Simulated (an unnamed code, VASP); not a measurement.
LaSb2Au in VASP and in the unnamed code

File INCAR:

```
SYSTEM = LaSb2Au
PREC = Accurate
ENCUT = 500
EDIFF = 1E-6
ISMEAR = 0
SIGMA = 0.1
LREAL = .FALSE.
LASPH = .TRUE.
NELM = 200
ALGO = Normal
ISIF = 2
LWAVE = .FALSE.
LCHARG = .TRUE.
GGA = PS
LELF = .TRUE.
LVHAR = .TRUE.
NBANDS = 42
GGA_COMPAT = .FALSE.
LMAXMIX = 6
```

The input KPOINTS:

```
regular mesh
0
G
  4 4 2
  0 0 0
```

Contents of POSCAR:

```
LaSb2Au
1.0
    4.3012923100      0.0000000000      0.0000000000
    0.0000000000      4.3012923100      0.0000000000
    0.0000000000      0.0000000000     11.2065899800
La Au Sb
2 2 4
Direct
    0.5000000000      0.0000000000      0.2246000000
    0.0000000000      0.5000000000      0.7754000000
    0.0000000000      0.0000000000      0.5000000000
    0.5000000000      0.5000000000      0.5000000000
    0.0000000000      0.0000000000      0.0000000000
    0.5000000000      0.5000000000      0.0000000000
    0.5000000000      0.0000000000      0.6793000000
    0.0000000000      0.5000000000      0.3207000000
```

Input for the unnamed code:

```yaml
crystal:
  lattice:
    - [4.30129231, 0.0, 0.0]
    - [0.0, 4.30129231, 0.0]
    - [0.0, 0.0, 11.20658998]
  atoms:
    - { symbol: La, position: [0.5, 0.0, 0.2246] }
    - { symbol: La, position: [0.0, 0.5, 0.7754] }
    - { symbol: Au, position: [0.0, 0.0, 0.5] }
    - { symbol: Au, position: [0.5, 0.5, 0.5] }
    - { symbol: Sb, position: [0.0, 0.0, 0.0] }
    - { symbol: Sb, position: [0.5, 0.5, 0.0] }
    - { symbol: Sb, position: [0.5, 0.0, 0.6793] }
    - { symbol: Sb, position: [0.0, 0.5, 0.3207] }
basis:
  ecutwfc: 420
kpoints:
  mp_grid: { grid: [4, 4, 2] }
hamiltonian:
  xc: pbesol
scf:
  occupations: { method: gaussian, width: 0.1 }
output:
  forces: true
  stress: true
  eigenvalues: true
```

Alike in both runs: task single point; functional PBEsol; k mesh 4 × 4 × 2; occupations gaussian, width 0.1 eV; no spin polarisation.

```csv
,VASP,unnamed code
version,VASP 6.6.1,unnamed code
potentials or method,"VASP PAW PBE potentials, release 64 (La, Au, Sb)","scalar-relativistic, plane waves, PAW"
plane-wave cutoff (eV),500,420
valence electrons in the cell,64,120
```

|  | VASP | unnamed code | unnamed code less VASP |
| --- | --- | --- | --- |
| gap on the k mesh at the Fermi level (eV) | none | none | - |
| pressure (GPa) | -1.6 | -1.5 | +0.04 |
| traceless stress, the component that is largest in VASP (GPa) | -2.77 | -2.72 | +0.055 |
| rms of the force components (eV/Å) | 0.343 | 0.342 | -0.0005 |

VASP's potentials were made for PBE, not for PBEsol. Atom by atom the forces differ by 0.001 eV/Å (rms over components). A gap of «none» marks a metal or a gap that the smearing closes. With one functional, cell and mesh, what is left measures potentials, basis and numerics. VASP's potentials hold 64 valence electrons a cell and the unnamed code's 120, so a difference there can come from the potentials and not from the codes.

The k mesh is coarse, so the values compare programs but aren't converged. Spin-orbit coupling is off throughout.

Run times:

|  | VASP | unnamed code |
| --- | --- | --- |
| wall time | not given | 1.8 s |
| run on | 1 core | 8 threads |
| processor | Intel Xeon 8481C | Arm Neoverse V1 |
| launch command | `mpirun -np 1 vasp_std > vasp.out` | `dft run input.yaml --threads 8 --pin off --max-ram 14336MiB --backend cpu --events-out ev --progress --plain --runs-dir out` |

Each run was timed once on a shared host, so it is rough. A time includes anything else that the run computed. The unnamed code was a development build. These times show the scale of the cost.
